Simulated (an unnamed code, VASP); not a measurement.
# Two plane-wave programs on ScAl2

File POSCAR:

```
ScAl2
1.0
    0.0000000000      3.7838858118      3.7838858118
    3.7838858118      0.0000000000      3.7838858118
    3.7838858118      3.7838858118      0.0000000000
Sc Al
2 4
Direct
    0.5000000000      0.5000000000      0.5000000000
    0.7500000000      0.7500000000      0.7500000000
    0.1250000000      0.1250000000      0.1250000000
    0.6250000000      0.1250000000      0.1250000000
    0.1250000000      0.6250000000      0.1250000000
    0.1250000000      0.1250000000      0.6250000000
```

File INCAR.step1:

```
SYSTEM = ScAl2
  PREC = Accurate
  ENCUT = 520
  ISMEAR = 0
  SIGMA = 0.1
  LREAL = .FALSE.
  LASPH = .TRUE.
  NELM = 100
  NBANDS = 26
  GGA = PE
  ALGO = Normal
  EDIFF = 1E-4
  LWAVE = .TRUE.
  LCHARG = .FALSE.
```

The input INCAR.step2:

```
SYSTEM = ScAl2
  PREC = Accurate
  ENCUT = 520
  EDIFF = 1E-7
  ISMEAR = 0
  SIGMA = 0.1
  LREAL = .FALSE.
  LASPH = .TRUE.
  NELM = 100
  ALGO = Normal
  ISIF = 2
  LWAVE = .FALSE.
  LCHARG = .TRUE.
  METAGGA = R2SCAN
  LMIXTAU = .TRUE.
  LELF = .TRUE.
  LVHAR = .TRUE.
  NBANDS = 26
  ISTART = 1
```

KPOINTS

```
Automatic mesh
0
G
  8 8 8
  0 0 0
```

Input for the unnamed code:

```yaml
crystal:
  lattice:
    - [0.0, 3.7838858118, 3.7838858118]
    - [3.7838858118, 0.0, 3.7838858118]
    - [3.7838858118, 3.7838858118, 0.0]
  atoms:
    - { symbol: Sc, position: [0.5, 0.5, 0.5] }
    - { symbol: Sc, position: [0.75, 0.75, 0.75] }
    - { symbol: Al, position: [0.125, 0.125, 0.125] }
    - { symbol: Al, position: [0.625, 0.125, 0.125] }
    - { symbol: Al, position: [0.125, 0.625, 0.125] }
    - { symbol: Al, position: [0.125, 0.125, 0.625] }
basis:
  ecutwfc: 500
kpoints:
  mp_grid: { grid: [8, 8, 8] }
hamiltonian:
  xc: r2scan
scf:
  occupations: { method: gaussian, width: 0.1 }
output:
  forces: true
  stress: true
  eigenvalues: true
  write_density: true
  write_potential: true
  elf: true
  volumetric_format: npy
```

Alike in both runs: task single point; functional r2SCAN; k mesh 8 × 8 × 8; occupations gaussian, width 0.1 eV; no spin polarisation.

|  | VASP | unnamed code |
| --- | --- | --- |
| version | VASP 6.6.1 | unnamed code |
| potentials or method | VASP PAW PBE potentials, release 64 (Sc_sv, Al), cutoff 520 eV | scalar-relativistic, plane waves, PAW |
| valence electrons in the cell | 34 | 34 |

|  | VASP | unnamed code | unnamed code less VASP |
| --- | --- | --- | --- |
| gap on the k mesh at the Fermi level (eV) | none | none | - |
| pressure (GPa) | -0.4 | -0.4 | 0.00 |

VASP's potentials were made for PBE, not for r2SCAN. A gap of «none» marks a metal or a gap that the smearing closes.

Run times:

- unnamed code: 24 s of wall time on 1 thread of an Arm Neoverse N1, started by `dft run input.yaml --threads 1 --pin off --max-ram 1331MiB --backend cpu --events-out ev --progress --plain --runs-dir out`.

Each time is that of a single run on a shared host, so it is rough. A run may also have computed things that aren't shown. The unnamed code was a development build.
